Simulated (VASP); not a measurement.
# Hf2S (P6_3/mmc) in VASP: a series of runs

Hf2S is run at these levels: r2SCAN; tasks: single point.

All numbers are computed with VASP 6.6.1; they aren't measurements. Logs are shortened: lines on timing, memory, paths and dates and some standing lists are left out, and cuts for length are marked.

**1. The cell of the first run**

The structure is hexagonal, space group P6_3/mmc (No. 194). The conventional cell has a = 3.432 Å, b = 3.432 Å, c = 11.635 Å, α = 90.00°, β = 90.00°, γ = 120.00°. Hf (site symmetry 3m) has 3 S at 2.64 Å and 10 Hf at 3.06 to 3.48 Å within 3.5 Å. Within 3.5 Å of S (site symmetry -6m2) lie 6 Hf at 2.64 Å and 6 S at 3.43 Å.

**2. Single point, r2SCAN (biaxial strain in the a-b plane: +1.5 %)**

POSCAR

```
Hf2S
1.0
    3.4321507951      0.0000000000      0.0000000000
   -1.7160753976      2.9723297782      0.0000000000
    0.0000000000      0.0000000000     11.6352823093
Hf S
4 2
Direct
    0.6666666667      0.3333333333      0.8997311472
    0.3333333333      0.6666666667      0.3997311472
    0.6666666667      0.3333333333      0.6002688528
    0.3333333333      0.6666666667      0.1002688528
    0.0000000000      0.0000000000      0.7500000000
    0.0000000000      0.0000000000      0.2500000000
```

INCAR.step1

```
  ALGO = Normal
  EDIFF = 1E-4
  ENCUT = 520
  GGA = PE
  ISMEAR = 0
  LASPH = T
  LCHARG = F
  LREAL = F
  LWAVE = T
  NBANDS = 35
  NELM = 80
  PREC = Accurate
  SIGMA = 0.1
```

INCAR.step2

```
  ALGO = Normal
  EDIFF = 1E-7
  ENCUT = 520
  ISIF = 2
  ISMEAR = 0
  ISTART = 1
  LASPH = T
  LCHARG = F
  LMIXTAU = T
  LREAL = F
  LWAVE = F
  METAGGA = R2SCAN
  NBANDS = 35
  NELM = 80
  PREC = Accurate
  SIGMA = 0.1
```

KPOINTS

```
k-points
0
Gamma
  12 12 4
```

Potentials or basis: VASP PAW PBE potentials, release 64 (Hf_pv, S).

Command:

```sh
$ cat potpaw_PBE.64/Hf_pv/POTCAR potpaw_PBE.64/S/POTCAR > POTCAR
$ cp INCAR.step1 INCAR
$ mpirun -np 1 vasp_std > vasp.out
$ cp INCAR.step2 INCAR
$ mpirun -np 1 vasp_std > vasp.out
```

OUTCAR:

```text
EDIFF = 1E-7
   ENCUT = 520
   ISIF = 2
   ISMEAR = 0
   ISTART = 1
   LASPH = T
   LREAL = F
   METAGGA = R2SCAN
   NELM = 80
   PREC = Accurate

 ion  position               nearest neighbor table
   1  0.667  0.333  0.900-   5 2.64   5 2.64   5 2.64   4 3.06   4 3.06   4 3.06   3 3.48
   2  0.333  0.667  0.400-   6 2.64   6 2.64   6 2.64   3 3.06   3 3.06   3 3.06   4 3.48
   3  0.667  0.333  0.600-   5 2.64   5 2.64   5 2.64   2 3.06   2 3.06   2 3.06   1 3.48
   4  0.333  0.667  0.100-   6 2.64   6 2.64   6 2.64   1 3.06   1 3.06   1 3.06   2 3.48
   5  0.000  0.000  0.750-   1 2.64   3 2.64   1 2.64   3 2.64   1 2.64   3 2.64
   6  0.000  0.000  0.250-   2 2.64   4 2.64   2 2.64   4 2.64   2 2.64   4 2.64

  LATTYP: Found a hexagonal cell.
 ALAT       =     3.4321507951
 C/A-ratio  =     3.3900848197

  Lattice vectors:

 A1 = (   3.4321507951,   0.0000000000,   0.0000000000)
 A2 = (  -1.7160753976,   2.9723297782,   0.0000000000)
 A3 = (   0.0000000000,   0.0000000000,  11.6352823093)

Analysis of symmetry for initial positions (statically):
=====================================================================
 Subroutine PRICEL returns:
 Original cell was already a primitive cell.

 Routine SETGRP: Setting up the symmetry group for a
 hexagonal supercell.

 Subroutine GETGRP returns: Found 24 space group operations
 (whereof 12 operations were pure point group operations)
 out of a pool of 24 trial point group operations.

The static configuration has the point symmetry D_3d.
 The point group associated with its full space group is D_6h.

Analysis of symmetry for dynamics (positions and initial velocities):
=====================================================================
 Subroutine PRICEL returns:
 Original cell was already a primitive cell.

 Routine SETGRP: Setting up the symmetry group for a
 hexagonal supercell.

 Subroutine GETGRP returns: Found 24 space group operations
 (whereof 12 operations were pure point group operations)
 out of a pool of 24 trial point group operations.

The dynamic configuration has the point symmetry D_3d.
 The point group associated with its full space group is D_6h.

 Subroutine INISYM returns: Found 24 space group operations
 (whereof 12 operations are pure point group operations),
 and found     1 'primitive' translations

----------------------------------------------------------------------------------------

                                     Primitive cell

  volume of cell :     118.6971

  direct lattice vectors                    reciprocal lattice vectors
     3.432150795  0.000000000  0.000000000     0.291362490  0.168218212  0.000000000
    -1.716075398  2.972329778  0.000000000     0.000000000  0.336436423  0.000000000
     0.000000000  0.000000000 11.635282309     0.000000000  0.000000000  0.085945487

  length of vectors
     3.432150795  3.432150795 11.635282309     0.336436423  0.336436423  0.085945487

  position of ions in fractional coordinates (direct lattice)
     0.666666667  0.333333333  0.899731147
     0.333333333  0.666666667  0.399731147
     0.666666667  0.333333333  0.600268853
     0.333333333  0.666666667  0.100268853
     0.000000000  0.000000000  0.750000000
     0.000000000  0.000000000  0.250000000

  ion indices of the primitive-cell ions
   primitive index   ion index
                 1           1
                 2           2
                 3           3
                 4           4
                 5           5
                 6           6

----------------------------------------------------------------------------------------

 KPOINTS: k-points

Automatic generation of k-mesh.
 Grid dimensions read from file:
 generate k-points for:   12   12    4

 Generating k-lattice:

  Cartesian coordinates                     Fractional coordinates (reciprocal lattice)
     0.024280207  0.014018184  0.000000000     0.083333333 -0.000000000  0.000000000
     0.000000000  0.028036369  0.000000000     0.000000000  0.083333333  0.000000000
     0.000000000  0.000000000  0.021486372     0.000000000  0.000000000  0.250000000

  Length of vectors
     0.028036369  0.028036369  0.021486372

  Shift w.r.t. Gamma in fractional coordinates (k-lattice)
     0.000000000  0.000000000  0.000000000

 Subroutine IBZKPT returns following result:
 ===========================================

 Found     57 irreducible k-points:

 Following reciprocal coordinates:
            Coordinates               Weight
  0.000000  0.000000  0.000000      1.000000
  0.083333 -0.000000  0.000000      6.000000
  0.166667  0.000000  0.000000      6.000000
  0.250000  0.000000  0.000000      6.000000
  0.333333  0.000000  0.000000      6.000000
  0.416667  0.000000  0.000000      6.000000
[... 16 lines left out ...]
  0.250000  0.000000  0.250000     12.000000
  0.333333  0.000000  0.250000     12.000000
 [... further k-points ...]
   k-points           NKPTS =     57   k-points in BZ     NKDIM =     57   number of bands    NBANDS=     35
   number of dos      NEDOS =    301   number of ions     NIONS =      6
   total plane-waves  NPLWV =  70560
   dimension x,y,z NGX =    28 NGY =   28 NGZ =   90
   dimension x,y,z NGXF=    56 NGYF=   56 NGZF=  180
   ions per type =               4   2
   NGX,Y,Z   is equivalent  to a cutoff of  13.56, 13.56, 12.86 a.u.
   NGXF,Y,Z  is equivalent  to a cutoff of  27.13, 27.13, 25.72 a.u.
 SYSTEM =  unknown system
   PREC   = accura    normal or accurate (medium, high low for compatibility)
   ISTART =      1    job   : 0-new  1-cont  2-samecut
   ICHARG =      0    charge: 1-file 2-atom 10-const
   ISPIN  =      1    spin polarized calculation?
   LNONCOLLINEAR =      F non collinear calculations
   LSORBIT =      F    spin-orbit coupling
   LASPH  =      T    aspherical Exc in radial PAW
   ENCUT  =  520.0 eV  38.22 Ry    6.18 a.u.   6.38  6.38 21.63*2*pi/ulx,y,z
   NELM   =     80;   NELMIN=  2; NELMDL=  0     # of ELM steps
   EDIFF  = 0.1E-06   stopping-criterion for ELM
   LREAL  =      F    real-space projection
   EDIFFG = 0.1E-05   stopping-criterion for IOM
   NSW    =      0    number of steps for IOM
   IBRION =     -1    ionic relax: 0-MD 1-quasi-New 2-CG
   NFREE  =      0    steps in history (QN), initial steepest desc. (CG)
   ISIF   =      2    stress and relaxation
   ISYM   =      2    0-nonsym 1-usesym 2-fastsym
   POTIM  = 0.5000    time-step for ionic-motion
   TEBEG  =    0.0;   TEEND  =   0.0 temperature during run
   PSTRESS=    0.0 pullay stress
   NELECT =      52.0000    total number of electrons
   NUPDOWN=      -1.0000    fix difference up-down
   EMIN   =  10.00;   EMAX   =-10.00  energy-range for DOS
   EFERMI =   0.00;   METHOD = LEGACY
   ISMEAR =     0;   SIGMA  =   0.10  broadening in eV -4-tet -1-fermi 0-gaus
   EFERMI_NEDOS =   21; number of points for ismear=-14 and -15
   IALGO  =     38    algorithm
   IMIX   =      4    mixing-type and parameters
     AMIX     =   0.40;   BMIX     =  1.00
     AMIX_MAG =   1.60;   BMIX_MAG =  1.00
  volume/ion in A,a.u.               =      19.78       133.50
  Fermi-wavevector in a.u.,A,eV,Ry     =   1.243357  2.349604 21.033746  1.545937
  Thomas-Fermi vector in A             =   2.377671
   LORBIT       =      0    0 simple, 1 ext, 2 COOP (PROOUT), +10 PAW based schemes
   METAGGA = R2SCAN    functional components
   LHFCALC =     F    Hartree Fock is set to
   AEXX    =    0.0000 exact exchange contribution
   IVDW    =     0    specifies the selected vdW correction
   LEPSILON=     F    determine dielectric tensor
   LRPA    =     F    only Hartree local field effects (RPA)
 non-spin polarized calculation
 Gauss-broadening in eV      SIGMA  =   0.10
  energy-cutoff  :      520.00
  volume of cell :      118.70
 maximum number of plane-waves:      3226
 NGX is ok and might be reduce to    28

 number of electron      52.0000002 magnetization

 Free energy of the ion-electron system (eV)
  ---------------------------------------------------
  ext. energy  EPLUGINS =         0.00000000
  ---------------------------------------------------
  free energy    TOTEN  =      -203.64585174 eV

  energy without entropy =     -203.63555961  energy(sigma->0) =     -203.64070567

 E-fermi :   6.3359     XC(G=0): -11.9966

 val. band max:        6.3313807617   @ k =   0.0833   0.0833   0.0000
 cond. band min:       6.3429673141   @ k =   0.3333   0.0000   0.2500
 fundamental gap:      0.0115865525
 Fermi energy:         6.3359388858

 k-point     1 :       0.0000    0.0000    0.0000
  band No.  band energies     occupation
      1     -26.3738      2.00000
      2     -26.2540      2.00000
      3     -25.9341      2.00000
      4     -25.8927      2.00000
      5     -25.8927      2.00000
      6     -25.8826      2.00000
[... 27 lines left out ...]
     34       9.0448      0.00000
     35       9.0448      0.00000

 k-point     2 :       0.0833   -0.0000    0.0000
  band No.  band energies     occupation
      1     -26.3650      2.00000
      2     -26.2477      2.00000
      3     -25.9742      2.00000
      4     -25.9189      2.00000
      5     -25.8999      2.00000
      6     -25.8897      2.00000
[... 27 lines left out ...]
     34       8.7601      0.00000
     35       9.1430      0.00000

 k-point     3 :       0.1667    0.0000    0.0000
  band No.  band energies     occupation
      1     -26.3415      2.00000
      2     -26.2318      2.00000
      3     -26.0466      2.00000
      4     -25.9935      2.00000
      5     -25.9191      2.00000
      6     -25.9086      2.00000
[... 27 lines left out ...]
     34       8.8949      0.00000
     35       8.9040      0.00000
[... 723 lines left out ...]
 k-point    23 :       0.2500    0.0000    0.2500
  band No.  band energies     occupation
      1     -26.3014      2.00000
      2     -26.2358      2.00000
      3     -26.1177      2.00000
      4     -26.0851      2.00000
      5     -25.9428      2.00000
      6     -25.9351      2.00000
[... 27 lines left out ...]
     34       9.0743      0.00000
     35       9.2833      0.00000

 k-point    24 :       0.3333    0.0000    0.2500
  band No.  band energies     occupation
      1     -26.2833      2.00000
      2     -26.2322      2.00000
      3     -26.1929      2.00000
      4     -26.1642      2.00000
      5     -25.9707      2.00000
      6     -25.9672      2.00000
[... 27 lines left out ...]
     34       9.2778      0.00000
     35       9.9284      0.00000

 [... further k-points ...]

------------------------ aborting loop because EDIFF is reached ----------------------------------------

  FORCE on cell =-STRESS in cart. coord.  units (eV):
  Direction    XX          YY          ZZ          XY          YZ          ZX
  --------------------------------------------------------------------------------------
  -------------------------------------------------------------------------------------
  Total       -3.2736219     -3.2736219     -0.6829510      0.0000000      0.0000000      0.0000000
  in kB      -44.1874377    -44.1874377     -9.2184907      0.0000000      0.0000000      0.0000000
  external PRESSURE =     -32.5311221 kB  Pullay stress =       0.0000000 kB

 VOLUME and BASIS-vectors are now :
 -----------------------------------------------------------------------------
  energy-cutoff  :      520.00
  volume of cell :      118.70
      direct lattice vectors                 reciprocal lattice vectors
     3.432150795  0.000000000  0.000000000     0.291362490  0.168218212  0.000000000
    -1.716075398  2.972329778  0.000000000     0.000000000  0.336436423  0.000000000
     0.000000000  0.000000000 11.635282309     0.000000000  0.000000000  0.085945487

 POSITION                                       TOTAL-FORCE (eV/Angst)
 -----------------------------------------------------------------------------------
      1.71608      0.99078     10.46863        -0.000000     -0.000000     -0.065559
     -0.00000      1.98155      4.65098         0.000000      0.000000     -0.065559
      1.71608      0.99078      6.98430         0.000000     -0.000000      0.065559
     -0.00000      1.98155      1.16666         0.000000      0.000000      0.065559
      0.00000      0.00000      8.72646        -0.000000     -0.000000      0.000000
      0.00000      0.00000      2.90882        -0.000000      0.000000      0.000000
 -----------------------------------------------------------------------------------
    total drift:                               -0.000000     -0.000000      0.000000

  FREE ENERGIE OF THE ION-ELECTRON SYSTEM (eV)
  ---------------------------------------------------
  free  energy   TOTEN  =      -203.6458517394 eV

  energy  without entropy=     -203.6355596102  energy(sigma->0) =     -203.64070567
```

It took 10 min on 1 thread of Intel Xeon 6975P-C (Granite Rapids), shared host; peak memory 0.39 GiB.

What came out:

```yaml
Free_energy: -203.6459 eV
Pressure: -3.3 GPa
Largest_force: 0.066 eV/Å
Band_gap_on_the_k_mesh: zero (bands 26 and 27 overlap by 0.80 eV)
```

Forces in eV/Å, atoms in the order of the input:
```
Hf   0.000  0.000 -0.066
Hf   0.000  0.000 -0.066
Hf   0.000  0.000  0.066
Hf   0.000  0.000  0.066
S    0.000  0.000  0.000
S    0.000  0.000  0.000
```

Stress tensor (GPa, compression positive):
```
-4.42  0.00  0.00
 0.00 -4.42  0.00
 0.00  0.00 -0.92
```

Levels at points of the mesh, in eV from the Fermi level:
| k point | band 23 | band 24 | band 25 | band 26 | band 27 | band 28 | band 29 | band 30 |
| --- | --- | --- | --- | --- | --- | --- | --- | --- |
| (0.00, 0.00, 0.00) | -1.91 | -0.22 | -0.04 | 0.32 | 0.32 | 0.45 | 0.45 | 0.70 |
| (0.50, 0.00, 0.00) | -2.08 | -1.59 | -1.51 | -1.09 | -0.48 | 0.77 | 1.19 | 2.29 |
| (0.00, 0.00, 0.50) | -1.35 | -1.35 | 0.27 | 0.27 | 0.27 | 0.27 | 1.48 | 1.48 |
| (0.50, 0.00, 0.50) | -1.92 | -1.92 | -1.40 | -1.40 | 0.40 | 0.40 | 1.30 | 1.30 |

Caveat: the cell differs from its parent crystal (biaxial strain in the a-b plane: +1.5 %); the cell stands under tension; the PAW data sets were made with another functional, which shifts forces and pressure a little; spin-orbit coupling is left out, which moves the levels of the heavy elements.

**3. Single point, r2SCAN (biaxial strain in the a-b plane: +3.0 %, then relaxed in part)**

POSCAR

```
Hf2S
1.0
    3.4828722355      0.0000000000      0.0000000000
   -1.7414361177      3.0162558341      0.0000000000
    0.0000000000      0.0000000000     11.5349989525
Hf S
4 2
Direct
    0.6666666667      0.3333333333      0.8990912216
    0.3333333333      0.6666666667      0.3990912216
    0.6666666667      0.3333333333      0.6009087784
    0.3333333333      0.6666666667      0.1009087784
    0.0000000000      0.0000000000      0.7500000000
    0.0000000000      0.0000000000      0.2500000000
```

INCAR.step1

```
SYSTEM = Hf2S
PREC = Accurate ; ENCUT = 520
ISMEAR = 0 ; SIGMA = 0.1
LREAL = .FALSE. ; LASPH = .TRUE.
NELM = 100 ; NBANDS = 35
GGA = PE ; ALGO = Normal
EDIFF = 1E-4 ; LWAVE = .TRUE.
LCHARG = .FALSE.
```

INCAR.step2

```
SYSTEM = Hf2S
PREC = Accurate ; ENCUT = 520
EDIFF = 1E-6 ; ISMEAR = 0
SIGMA = 0.1 ; LREAL = .FALSE.
LASPH = .TRUE. ; NELM = 100
ALGO = Normal ; ISIF = 2
LWAVE = .FALSE. ; LCHARG = .FALSE.
METAGGA = R2SCAN ; LMIXTAU = .TRUE.
NBANDS = 35 ; ISTART = 1
```

KPOINTS

```
regular mesh
0
G
  12 12 4
  0 0 0
```

Potentials or basis: VASP PAW PBE potentials, release 64 (Hf_pv, S).

Command:

```sh
$ cat potpaw_PBE.64/Hf_pv/POTCAR potpaw_PBE.64/S/POTCAR > POTCAR
$ cp INCAR.step1 INCAR
$ mpirun -np 1 vasp_std > vasp.out
$ cp INCAR.step2 INCAR
$ mpirun -np 1 vasp_std > vasp.out
```

Run time: 10 min. Hardware: 1 thread of Intel Xeon 6975P-C (Granite Rapids), shared host; peak memory 0.39 GiB.

It converged, with:

* Free energy: -203.5201 eV
* Pressure: -5.4 GPa
* Largest force: 0.005 eV/Å
* Band gap on the k mesh: zero (bands 26 and 27 overlap by 0.78 eV)

Forces on the atoms (eV/Å):
```
Hf   0.000  0.000 -0.005
Hf   0.000  0.000 -0.005
Hf   0.000  0.000  0.005
Hf   0.000  0.000  0.005
S    0.000  0.000  0.000
S    0.000  0.000  0.000
```

Stress tensor (GPa, compression positive):
```
-7.65  0.00  0.00
 0.00 -7.65  0.00
 0.00  0.00 -0.95
```

Levels at points of the mesh, in eV from the Fermi level:
| k point | band 24 | band 25 | band 26 | band 27 | band 28 | band 29 |
| --- | --- | --- | --- | --- | --- | --- |
| (0.00, 0.00, 0.00) | -0.09 | -0.01 | 0.27 | 0.27 | 0.42 | 0.42 |
| (0.50, 0.00, 0.00) | -1.59 | -1.41 | -1.06 | -0.50 | 0.75 | 1.31 |
| (0.00, 0.00, 0.50) | -1.27 | 0.22 | 0.22 | 0.22 | 0.22 | 1.46 |
| (0.50, 0.00, 0.50) | -1.84 | -1.42 | -1.42 | 0.46 | 0.46 | 1.26 |

Caveat: the cell differs from its parent crystal (biaxial strain in the a-b plane: +3.0 %, then relaxed in part); the stress differs along the axes, from -8 to -1 GPa; the PAW data sets were made with another functional, which shifts forces and pressure a little; spin-orbit coupling is left out, which moves the levels of the heavy elements.

[end of part 1 of 2]

The gap in the log of VASP goes by the Fermi energy; the results here count the filled bands.